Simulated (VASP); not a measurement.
# GaN in VASP: single point with PBEsol

Aim: the single point of GaN with PBEsol.

All numbers are computed with VASP 6.6.1; they aren't measurements. Logs are shortened: lines on timing, memory, paths and dates and some standing lists are left out, and cuts for length are marked.

**1. The cell of the first run**

The cell holds a sheet with vacuum, 2 atoms: a = 3.178 Å, b = 3.178 Å, c = 16.000 Å, α = 90.00°, β = 90.00°, γ = 120.00°.

**2. Single point, PBEsol**

INCAR reads:

```
SYSTEM = GaN
PREC     = Accurate       ! precision mode
ENCUT    = 520            ! plane-wave cutoff, eV
EDIFF    = 1E-6           ! SCF threshold, eV
ISMEAR   = 0              ! smearing method
SIGMA    = 0.03           ! smearing width, eV
LREAL    = .False.        ! projectors in reciprocal space
LASPH    = .True.         ! aspherical terms in the spheres
NELM     = 120            ! most SCF steps
ALGO     = Normal         ! electronic algorithm
ISIF     = 2              ! what is computed and relaxed
LWAVE    = .False.        ! write WAVECAR
LCHARG   = .False.        ! write CHGCAR
LDIPOL   = .True.       
IDIPOL   = 3            
DIPOL    = 0.5 0.5 0.500
GGA      = PS             ! functional
NBANDS   = 16             ! bands
GGA_COMPAT= .False.      
NELMDL   = -8
```

KPOINTS reads:

```
regular mesh
0
Gamma
  12 12 1
  0 0 0
```

POSCAR reads:

```
GaN
1.0
    3.1783946443      0.0000000000      0.0000000000
   -1.5891973222      2.7525705052      0.0000000000
    0.0000000000      0.0000000000     16.0000000000
Ga N
1 1
Direct
    0.3333333333      0.6666666667      0.5000000000
    0.6666666667      0.3333333333      0.5000000000
```

Potentials or basis: VASP PAW PBE potentials, release 64 (Ga_d, N).

Run with:

```
$ cat potpaw_PBE.64/Ga_d/POTCAR potpaw_PBE.64/N/POTCAR > POTCAR
$ mpirun -np 1 vasp_std > vasp.out
```

OUTCAR:

```text
SYSTEM = GaN
   PREC = Accurate
   ENCUT = 520
   EDIFF = 1E-6
   ISMEAR = 0
   LREAL = .False.
   LASPH = .True.
   NELM = 120
   ISIF = 2
   GGA = PS
   NELMDL = -8

 ion  position               nearest neighbor table
   1  0.333  0.667  0.500-   2 1.84   2 1.84   2 1.84
   2  0.667  0.333  0.500-   1 1.84   1 1.84   1 1.84

  LATTYP: Found a hexagonal cell.
 ALAT       =     3.1783946443
 C/A-ratio  =     5.0339878431

  Lattice vectors:

 A1 = (   3.1783946443,   0.0000000000,   0.0000000000)
 A2 = (  -1.5891973222,   2.7525705052,   0.0000000000)
 A3 = (   0.0000000000,   0.0000000000,  16.0000000000)

Analysis of symmetry for initial positions (statically):
=====================================================================
 Subroutine PRICEL returns:
 Original cell was already a primitive cell.

 Routine SETGRP: Setting up the symmetry group for a
 hexagonal supercell.

 Subroutine GETGRP returns: Found 12 space group operations
 (whereof 12 operations were pure point group operations)
 out of a pool of 24 trial point group operations.

The static configuration has the point symmetry D_3h.

Analysis of symmetry for dynamics (positions and initial velocities):
=====================================================================
 Subroutine PRICEL returns:
 Original cell was already a primitive cell.

 Routine SETGRP: Setting up the symmetry group for a
 hexagonal supercell.

 Subroutine GETGRP returns: Found 12 space group operations
 (whereof 12 operations were pure point group operations)
 out of a pool of 24 trial point group operations.

The dynamic configuration has the point symmetry D_3h.

 Subroutine INISYM returns: Found 12 space group operations
 (whereof 12 operations are pure point group operations),
 and found     1 'primitive' translations

----------------------------------------------------------------------------------------

                                     Primitive cell

  volume of cell :     139.9801

  direct lattice vectors                    reciprocal lattice vectors
     3.178394644  0.000000000  0.000000000     0.314624240  0.181648390  0.000000000
    -1.589197322  2.752570505  0.000000000     0.000000000  0.363296780  0.000000000
     0.000000000  0.000000000 16.000000000     0.000000000  0.000000000  0.062500000

  length of vectors
     3.178394644  3.178394644 16.000000000     0.363296780  0.363296780  0.062500000

  position of ions in fractional coordinates (direct lattice)
     0.333333333  0.666666667  0.500000000
     0.666666667  0.333333333  0.500000000

  ion indices of the primitive-cell ions
   primitive index   ion index
                 1           1
                 2           2

----------------------------------------------------------------------------------------

 KPOINTS: regular mesh

Automatic generation of k-mesh.
 Grid dimensions read from file:
 generate k-points for:   12   12    1

 Generating k-lattice:

  Cartesian coordinates                     Fractional coordinates (reciprocal lattice)
     0.026218687  0.015137366  0.000000000     0.083333333 -0.000000000  0.000000000
     0.000000000  0.030274732  0.000000000     0.000000000  0.083333333  0.000000000
     0.000000000  0.000000000  0.062500000     0.000000000  0.000000000  1.000000000

  Length of vectors
     0.030274732  0.030274732  0.062500000

  Shift w.r.t. Gamma in fractional coordinates (k-lattice)
     0.000000000  0.000000000  0.000000000

 Subroutine IBZKPT returns following result:
 ===========================================

 Found     19 irreducible k-points:

 Following reciprocal coordinates:
            Coordinates               Weight
  0.000000  0.000000  0.000000      1.000000
  0.083333  0.000000  0.000000      6.000000
  0.166667  0.000000  0.000000      6.000000
  0.250000  0.000000  0.000000      6.000000
  0.333333  0.000000  0.000000      6.000000
  0.416667  0.000000  0.000000      6.000000
[... 11 lines left out ...]
  0.333333  0.250000  0.000000     12.000000
  0.333333  0.333333  0.000000      2.000000
   k-points           NKPTS =     19   k-points in BZ     NKDIM =     19   number of bands    NBANDS=     16
   number of dos      NEDOS =    301   number of ions     NIONS =      2
   total plane-waves  NPLWV =  69120
   dimension x,y,z NGX =    24 NGY =   24 NGZ =  120
   dimension x,y,z NGXF=    48 NGYF=   48 NGZF=  240
   ions per type =               1   1
   NGX,Y,Z   is equivalent  to a cutoff of  12.55, 12.55, 12.47 a.u.
   NGXF,Y,Z  is equivalent  to a cutoff of  25.11, 25.11, 24.94 a.u.
 SYSTEM =  GaN
   PREC   = accura    normal or accurate (medium, high low for compatibility)
   ISTART =      0    job   : 0-new  1-cont  2-samecut
   ICHARG =      2    charge: 1-file 2-atom 10-const
   ISPIN  =      1    spin polarized calculation?
   LNONCOLLINEAR =      F non collinear calculations
   LSORBIT =      F    spin-orbit coupling
   LASPH  =      T    aspherical Exc in radial PAW
   ENCUT  =  520.0 eV  38.22 Ry    6.18 a.u.   5.91  5.91 29.75*2*pi/ulx,y,z
   NELM   =    120;   NELMIN=  2; NELMDL= -8     # of ELM steps
   EDIFF  = 0.1E-05   stopping-criterion for ELM
   LREAL  =      F    real-space projection
   EDIFFG = 0.1E-04   stopping-criterion for IOM
   NSW    =      0    number of steps for IOM
   IBRION =     -1    ionic relax: 0-MD 1-quasi-New 2-CG
   NFREE  =      0    steps in history (QN), initial steepest desc. (CG)
   ISIF   =      2    stress and relaxation
   ISYM   =      2    0-nonsym 1-usesym 2-fastsym
   POTIM  = 0.5000    time-step for ionic-motion
   TEBEG  =    0.0;   TEEND  =   0.0 temperature during run
   PSTRESS=    0.0 pullay stress
   NELECT =      18.0000    total number of electrons
   NUPDOWN=      -1.0000    fix difference up-down
   EMIN   =  10.00;   EMAX   =-10.00  energy-range for DOS
   EFERMI =   0.00;   METHOD = LEGACY
   ISMEAR =     0;   SIGMA  =   0.03  broadening in eV -4-tet -1-fermi 0-gaus
   EFERMI_NEDOS =   21; number of points for ismear=-14 and -15
   IALGO  =     38    algorithm
   IMIX   =      4    mixing-type and parameters
     AMIX     =   0.40;   BMIX     =  1.00
     AMIX_MAG =   1.60;   BMIX_MAG =  1.00
  volume/ion in A,a.u.               =      69.99       472.32
  Fermi-wavevector in a.u.,A,eV,Ry     =   0.826311  1.561502  9.289922  0.682790
  Thomas-Fermi vector in A             =   1.938321
   LORBIT       =      0    0 simple, 1 ext, 2 COOP (PROOUT), +10 PAW based schemes
   GGA     = PS    functional components
   LHFCALC =     F    Hartree Fock is set to
   AEXX    =    0.0000 exact exchange contribution
   IVDW    =     0    specifies the selected vdW correction
   LEPSILON=     F    determine dielectric tensor
   LRPA    =     F    only Hartree local field effects (RPA)
 non-spin polarized calculation
 Gauss-broadening in eV      SIGMA  =   0.03
  energy-cutoff  :      520.00
  volume of cell :      139.98
 maximum number of plane-waves:      3790
 NGX is ok and might be reduce to    24

 number of electron      17.9999995 magnetization

 dipolmoment           0.000000      0.000000      0.000000 electrons x Angstroem

 Free energy of the ion-electron system (eV)
  ---------------------------------------------------
  ext. energy  EPLUGINS =         0.00000000
  ---------------------------------------------------
  free energy    TOTEN  =       -12.25542268 eV

  energy without entropy =      -12.25542268  energy(sigma->0) =      -12.25542268

 E-fermi :  -3.5337     XC(G=0):  -2.7429

 val. band max:       -3.7230489501   @ k =   0.3333   0.3333   0.0000
 cond. band min:      -1.3629590723   @ k =   0.0000   0.0000   0.0000
 fundamental gap:      2.3600898778
 Fermi energy:        -3.5337479576

 k-point     1 :       0.0000    0.0000    0.0000
  band No.  band energies     occupation
      1     -19.0988      2.00000
      2     -17.0355      2.00000
      3     -17.0355      2.00000
      4     -16.7392      2.00000
      5     -16.7392      2.00000
      6     -16.0802      2.00000
[... 8 lines left out ...]
     15       4.9916      0.00000
     16       5.3978      0.00000

 k-point     2 :       0.0833    0.0000    0.0000
  band No.  band energies     occupation
      1     -19.0411      2.00000
      2     -17.0380      2.00000
      3     -17.0140      2.00000
      4     -16.7488      2.00000
      5     -16.7406      2.00000
      6     -16.0449      2.00000
[... 8 lines left out ...]
     15       5.1469      0.00000
     16       5.4268      0.00000

 k-point     3 :       0.1667    0.0000    0.0000
  band No.  band energies     occupation
      1     -18.8875      2.00000
      2     -17.0376      2.00000
      3     -16.9542      2.00000
      4     -16.7747      2.00000
      5     -16.7443      2.00000
      6     -15.9332      2.00000
[... 8 lines left out ...]
     15       5.5103      0.00000
     16       5.5343      0.00000

 k-point     4 :       0.2500    0.0000    0.0000
  band No.  band energies     occupation
      1     -18.6923      2.00000
      2     -17.0182      2.00000
      3     -16.8701      2.00000
      4     -16.8092      2.00000
      5     -16.7495      2.00000
      6     -15.7266      2.00000
[... 8 lines left out ...]
     15       5.3707      0.00000
     16       5.8020      0.00000

 k-point     5 :       0.3333    0.0000    0.0000
  band No.  band energies     occupation
      1     -18.5243      2.00000
      2     -16.9770      2.00000
      3     -16.8427      2.00000
      4     -16.7830      2.00000
      5     -16.7546      2.00000
      6     -15.4137      2.00000
[... 8 lines left out ...]
     15       5.6871      0.00000
     16       6.2854      0.00000

 k-point     6 :       0.4167    0.0000    0.0000
  band No.  band energies     occupation
      1     -18.4242      2.00000
      2     -16.9352      2.00000
      3     -16.8666      2.00000
      4     -16.7583      2.00000
      5     -16.7173      2.00000
      6     -15.0639      2.00000
[... 8 lines left out ...]
     15       6.3111      0.00000
     16       6.7419      0.00000
[... 172 lines left out ...]
 k-point    16 :       0.4167    0.1667    0.0000
  band No.  band energies     occupation
      1     -18.3438      2.00000
      2     -16.9551      2.00000
      3     -16.8664      2.00000
      4     -16.7772      2.00000
      5     -16.6965      2.00000
      6     -14.7135      2.00000
[... 8 lines left out ...]
     15       7.0706      0.00000
     16       7.1811      0.00000

 k-point    17 :       0.2500    0.2500    0.0000
  band No.  band energies     occupation
      1     -18.3646      2.00000
      2     -16.9883      2.00000
      3     -16.8544      2.00000
      4     -16.7806      2.00000
      5     -16.7131      2.00000
      6     -14.8768      2.00000
[... 8 lines left out ...]
     15       6.5022      0.00000
     16       6.5261      0.00000

 k-point    18 :       0.3333    0.2500    0.0000
  band No.  band energies     occupation
      1     -18.3149      2.00000
      2     -16.9749      2.00000
      3     -16.8586      2.00000
      4     -16.7901      2.00000
      5     -16.7005      2.00000
      6     -14.6066      2.00000
[... 8 lines left out ...]
     15       7.0449      0.00000
     16       7.2878      0.00000

 k-point    19 :       0.3333    0.3333    0.0000
  band No.  band energies     occupation
      1     -18.2938      2.00000
      2     -16.9766      2.00000
      3     -16.8558      2.00000
      4     -16.7978      2.00000
      5     -16.7004      2.00000
      6     -14.4940      2.00000
[... 8 lines left out ...]
     15       7.7165      0.00000
     16       8.0278      0.00000

------------------------ aborting loop because EDIFF is reached ----------------------------------------

 vacuum level on the upper side and lower side of the slab       (xc-potential included)        -0.108        -0.108

  FORCE on cell =-STRESS in cart. coord.  units (eV):
  Direction    XX          YY          ZZ          XY          YZ          ZX
  --------------------------------------------------------------------------------------
  -------------------------------------------------------------------------------------
  Total        0.0373100      0.0373100     -0.0117243     -0.0000000      0.0000000      0.0000000
  in kB        0.4270412      0.4270412     -0.1341936     -0.0000000      0.0000000      0.0000000
  external PRESSURE =       0.2399630 kB  Pullay stress =       0.0000000 kB

 VOLUME and BASIS-vectors are now :
 -----------------------------------------------------------------------------
  energy-cutoff  :      520.00
  volume of cell :      139.98
      direct lattice vectors                 reciprocal lattice vectors
     3.178394644  0.000000000  0.000000000     0.314624240  0.181648390  0.000000000
    -1.589197322  2.752570505  0.000000000     0.000000000  0.363296780  0.000000000
     0.000000000  0.000000000 16.000000000     0.000000000  0.000000000  0.062500000

 POSITION                                       TOTAL-FORCE (eV/Angst)
 -----------------------------------------------------------------------------------
     -0.00000      1.83505      8.00000         0.000000      0.000000      0.000000
      1.58920      0.91752      8.00000         0.000000      0.000000      0.000000
 -----------------------------------------------------------------------------------
    total drift:                                0.000006     -0.000003     -0.000000

  FREE ENERGIE OF THE ION-ELECTRON SYSTEM (eV)
  ---------------------------------------------------
  free  energy   TOTEN  =       -12.2554226758 eV

  energy  without entropy=      -12.2554226758  energy(sigma->0) =      -12.25542268

 vacuum level on the upper side and lower side of the slab         1.591         1.591
```

Wall time 48 s (1 thread of AMD EPYC 7R43 (Zen 3), shared host); peak memory 0.22 GiB.

Results:

- Free energy: -12.2554 eV
- Band gap on the k mesh: 2.36 eV (least direct gap 2.60 eV)

Caveat: the PAW data sets were made with another functional, which shifts forces and pressure a little.
